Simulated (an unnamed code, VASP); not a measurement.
## GaCo in VASP and in the unnamed code

Contents of INCAR:

```
ALGO = Fast ; EDIFF = 1E-6
ENCUT = 520 ; GGA = PS
ISIF = 2 ; ISMEAR = 0
LASPH = True ; LCHARG = False
LREAL = False ; LWAVE = False
NBANDS = 18 ; NELM = 100
PREC = Accurate ; SIGMA = 0.15
```

The input KPOINTS:

```
k-points
0
Gamma
  16 16 16
```

Contents of POSCAR:

```
GaCo
1.0
    2.8831000000      0.0000000000      0.0000000000
    0.0000000000      2.8831000000      0.0000000000
    0.0000000000      0.0000000000      2.8831000000
Ga Co
1 1
Direct
    0.5000000000      0.5000000000      0.5000000000
   -0.0490518387     -0.0490518387      0.0000000000
```

Input for the unnamed code:

```yaml
crystal:
  lattice:
    - [2.8831, 0.0, 0.0]
    - [0.0, 2.8831, 0.0]
    - [0.0, 0.0, 2.8831]
  atoms:
    - { symbol: Ga, position: [0.5, 0.5, 0.5] }
    - { symbol: Co, position: [-0.0490518387, -0.0490518387, 0.0] }
basis:
  ecutwfc: 420
kpoints:
  mp_grid: { grid: [16, 16, 16] }
hamiltonian:
  xc: pbesol
scf:
  occupations: { method: gaussian, width: 0.15 }
output:
  forces: true
  stress: true
  eigenvalues: true
```

Alike in both runs: task single point; functional PBEsol; k mesh 16 × 16 × 16; occupations gaussian, width 0.15 eV; no spin polarisation.

|  | VASP | unnamed code |
| --- | --- | --- |
| version | VASP 6.6.1 | unnamed code |
| potentials or method | VASP PAW PBE potentials, release 64 (Ga_d, Co) | scalar-relativistic, plane waves, PAW |
| plane-wave cutoff (eV) | 520 | 420 |
| valence electrons in the cell | 22 | 30 |

|  | VASP | unnamed code | unnamed code less VASP |
| --- | --- | --- | --- |
| gap on the k mesh at the Fermi level (eV) | none | none | - |
| pressure (GPa) | -4.8 | -4.9 | -0.13 |
| traceless stress, the component that is largest in VASP (GPa) | 3.47 | 3.46 | -0.013 |
| rms of the force components (eV/Å) | 0.717 | 0.712 | -0.0049 |

VASP's potentials were made for PBE, not for PBEsol. Atom by atom the forces differ by 0.005 eV/Å (rms over components). A gap of «none» marks a metal or a gap that the smearing closes. With one functional, cell and mesh, what is left measures potentials, basis and numerics. VASP's potentials hold 22 valence electrons a cell and the unnamed code's 30, so a difference there can come from the potentials and not from the codes.

Cost of the runs:

|  | VASP | unnamed code |
| --- | --- | --- |
| wall time | not given | 25 s |
| run on | 1 core | 1 thread |
| processor | AMD EPYC 7R13 (Zen 3) | Arm Neoverse V1 |
| launch command | `mpirun -np 1 vasp_std > vasp.out` | `dft run input.yaml --threads 1 --pin off --max-ram 2560MiB --backend cpu --events-out ev --progress --plain --runs-dir out` |

Each time is that of a single run on a shared host, so it is rough. A run may also have computed things that aren't shown. The unnamed code was a development build.
